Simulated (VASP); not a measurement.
Runs of VASP 6.6.1 on SrO. The structure is that of space group Fm-3m (No. 225), or close to it. The cells are those of the table. 

```csv
task,level,cell,gap on the mesh (eV),pressure (GPa),relaxed volume (Å³/atom)
relaxation of cell and atoms,PBE+D4,"relaxed from a = 3.629 Å, angles 60.0°, 2 atoms",3.27,0.0,(a)
single point,PBE+D4,"a = 3.650 Å, angles 60.0°, 2 atoms",3.27,0.4,-
single point,PBE,"a = 3.673 Å, angles 60.0°, 2 atoms",3.28,0.4,-
relaxation of cell and atoms,PBE,"relaxed from a = 3.629 Å, angles 60.0°, 2 atoms",3.28,0.0,17.62
```

Alike in all rows: potentials or basis VASP PAW PBE potentials, release 64 (Sr_sv, O); no spin polarisation; k mesh 6 × 6 × 6; cutoff (eV) 600; smearing gaussian 0.01 eV.

Question: Fill in the values left out.

Answer: (a) 17.28.

A k mesh can miss the band edges, and the runs leave out spin-orbit coupling on Sr.

Wall time of the runs with 2 atoms in the input: PBE single point, 16 s; PBE+D4 single point, 16 s; PBE cell relaxation, 30 s; PBE+D4 cell relaxation, 32 s. They ran on one MPI rank of Intel Xeon 8481C. This isn't a like-for-like benchmark. The hosts were shared with other jobs.
